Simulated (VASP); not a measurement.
The system is InSe.

```xyz
4
Lattice="2.0000 1.1547 8.4400 -2.0000 1.1547 8.4400 0.0000 -2.3094 8.4400" Properties=species:S:1:pos:R:3 pbc="T T T"
In    0.0000    0.0000   22.4994
In    0.0000    0.0000    0.0000
Se    0.0000    0.0000    4.3525
Se    0.0000    0.0000    9.7102
```

```yaml
Program: VASP 6.6.1
Task: relaxation of cell and atoms
Functional: PBE
Dispersion: D3(BJ)
Potentials_or_basis: VASP PAW PBE potentials, release 64 (In_d, Se)
Cutoff: 500 eV
k_mesh: 8 × 8 × 8
Occupations: fermi-dirac, width 0.05 eV
Spin: no spin polarisation
```

At the start: pressure 1.0 GPa; volume 29.24 Å³/atom.

Question: Where does the relaxation end?

Answer: Over 13 steps the energy falls by 4.7 meV/atom and the volume is 29.30 Å³/atom (+0.2 %); space group R3m (No. 160, to 0.1 Å) before and after.

The path:
| step | energy change (eV) | largest force (eV/Å) | pressure (GPa) | volume (Å³) |
| --- | --- | --- | --- | --- |
| 1 | 0.0000 | 0.3854 | 1.02 | 116.95 |
| 2 | -0.0106 | 0.1954 | -0.76 | 120.11 |
| 3 | -0.0154 | 0.0284 | -0.15 | 118.95 |
| 4 | -0.0161 | 0.0369 | -0.04 | 118.56 |
| 5 | -0.0162 | 0.0469 | 0.02 | 118.38 |
| 6 | -0.0165 | 0.0407 | 0.02 | 118.31 |
| 7 | -0.0174 | 0.0436 | 0.02 | 118.09 |
| 8 | -0.0183 | 0.0478 | 0.01 | 117.65 |
| 9 | -0.0184 | 0.0483 | 0.01 | 117.54 |
| 10 | -0.0185 | 0.0388 | -0.17 | 117.50 |
| 11 | -0.0187 | 0.0075 | -0.09 | 117.52 |
| 12 | -0.0185 | 0.0270 | 0.14 | 116.70 |
| 13 | -0.0187 | 0.0053 | -0.01 | 117.21 |

Final structure:
```
In Se
1.0
     2.01929    1.16584    8.29828
    -2.01929    1.16584    8.29828
     0.00000   -2.33168    8.29828
In Se
2 2
Direct
  0.88820 0.88820 0.88820
  0.00040 0.00040 0.00040
  0.17002 0.17002 0.17002
  0.38538 0.38538 0.38538
```

The PBE+D3(BJ) cell relaxation behind this (4 atoms in its input) took 29 min of wall time on 8 MPI ranks of Intel Xeon Platinum 8259CL (Skylake/Cascade Lake). Launch command: `mpirun -np 8 vasp_std > vasp.out`. The host was shared, so the time is rough.
